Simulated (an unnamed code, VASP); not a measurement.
**One calculation of ZrB2, two programs**

File POSCAR:

```
ZrB2
1.0
    3.2523742500      0.0000000000      0.0000000000
   -1.6261871250      2.8166387231      0.0000000000
    0.0000000000      0.0000000000      3.6248070100
Zr B
1 2
Direct
    0.0000000000      0.0000000000      0.0000000000
    0.6666666667      0.3333333333      0.5000000000
    0.3333333333      0.6666666667      0.5000000000
```

INCAR.step1

```
ALGO     = Normal         # electronic algorithm
EDIFF    = 1E-5           # SCF threshold, eV
ENCUT    = 550            # plane-wave cutoff, eV
GGA      = PE             # functional
GGA_COMPAT= False        
ISMEAR   = -1             # smearing method
LASPH    = True           # aspherical terms in the spheres
LCHARG   = False          # write CHGCAR
LMAXMIX  = 4              # l up to which the mixer works
LNONCOLLINEAR= True           # non-collinear magnetism
LREAL    = False          # projectors in reciprocal space
LSORBIT  = True           # spin-orbit coupling
LWAVE    = True           # write WAVECAR
MAGMOM   = 0 0 0 0 0 0 0 0 0 # initial moments
NBANDS   = 31             # bands
NELM     = 200            # most SCF steps
PREC     = Accurate       # precision mode
SIGMA    = 0.15           # smearing width, eV
```

The input INCAR.step2:

```
ALGO     = Normal         # electronic algorithm
EDIFF    = 1E-6           # SCF threshold, eV
ENCUT    = 550            # plane-wave cutoff, eV
GGA_COMPAT= False        
ISIF     = 2              # what is computed and relaxed
ISMEAR   = -1             # smearing method
ISTART   = 1            
IVDW     = 12             # dispersion correction
LASPH    = True           # aspherical terms in the spheres
LCHARG   = True           # write CHGCAR
LMAXMIX  = 4              # l up to which the mixer works
LMIXTAU  = True         
LNONCOLLINEAR= True           # non-collinear magnetism
LORBIT   = 11             # projections on sites
LORBMOM  = True         
LREAL    = False          # projectors in reciprocal space
LSORBIT  = True           # spin-orbit coupling
LVHAR    = True         
LWAVE    = False          # write WAVECAR
MAGMOM   = 0 0 0 0 0 0 0 0 0 # initial moments
METAGGA  = R2SCAN         # meta-GGA
NBANDS   = 31             # bands
NELM     = 200            # most SCF steps
PREC     = Accurate       # precision mode
SIGMA    = 0.15           # smearing width, eV
VDW_A1   = 0.49484001   
VDW_A2   = 5.73083694   
VDW_S6   = 1.0          
VDW_S8   = 0.78981345
```

KPOINTS

```
k-points
0
Gamma
  10 10 8
```

The input input.yaml:

```yaml
crystal:
  lattice: { a: 3.25237425, b: 3.25237425, c: 3.62480701, alpha: 90.0, beta: 90.0, gamma: 120.0 }
  space_group: 191
  reduce_to_primitive: true
  atoms:
    - { symbol: Zr, wyckoff: "1a", position: [0.0, 0.0, 0.0] }
    - { symbol: B, wyckoff: "2d", position: [0.6666666667, 0.3333333333, 0.5] }
hamiltonian:
  xc: r2scan
  pseudopotentials: { kind: paw_fr }
  dispersion: d3bj
magnetization:
  noncollinear: true
  spin_orbit: true
kpoints:
  mp_grid: { grid: [10, 10, 8] }
scf:
  occupations: { method: fermi_dirac, width: 0.15 }
output:
  forces: true
  stress: true
  eigenvalues: true
  write_density: true
  write_potential: true
  elf: true
  volumetric_format: npy
```

Change from the starting cell: volume scaled by 1.08.

Alike in both runs: task single point; functional r2SCAN; dispersion D3(BJ); k mesh 10 × 10 × 8; occupations fermi-dirac, width 0.15 eV; non-collinear spin, spin-orbit coupling.

|  | VASP | unnamed code |
| --- | --- | --- |
| version | VASP 6.6.1 | unnamed code |
| potentials or method | VASP PAW PBE potentials, release 64 (Zr_sv, B) | unnamed-code PAW |
| plane-wave cutoff (eV) | 550 | 500 |
| valence electrons in the cell | 18 | 18 |

VASP gave:

| Property | Result |
| --- | --- |
| pressure (GPa) | -18.0 |
| traceless stress, the component that is largest in VASP (GPa) | 2.37 |

Estimate the unnamed code's values.

pressure (GPa): -18.0; traceless stress, the component that is largest in VASP (GPa): 2.34.

VASP's potentials were made for PBE, not for r2SCAN.

Run times:

- unnamed code: 20 s of wall time on 2 threads of an Arm Neoverse V1, started by `dft run input.yaml --threads 2 --pin off --max-ram 5120MiB --backend cpu --events-out ev --progress --plain --runs-dir out`.

Each time is that of a single run on a shared host, so it is rough. A run may also have computed things that aren't shown. The unnamed code was a development build.
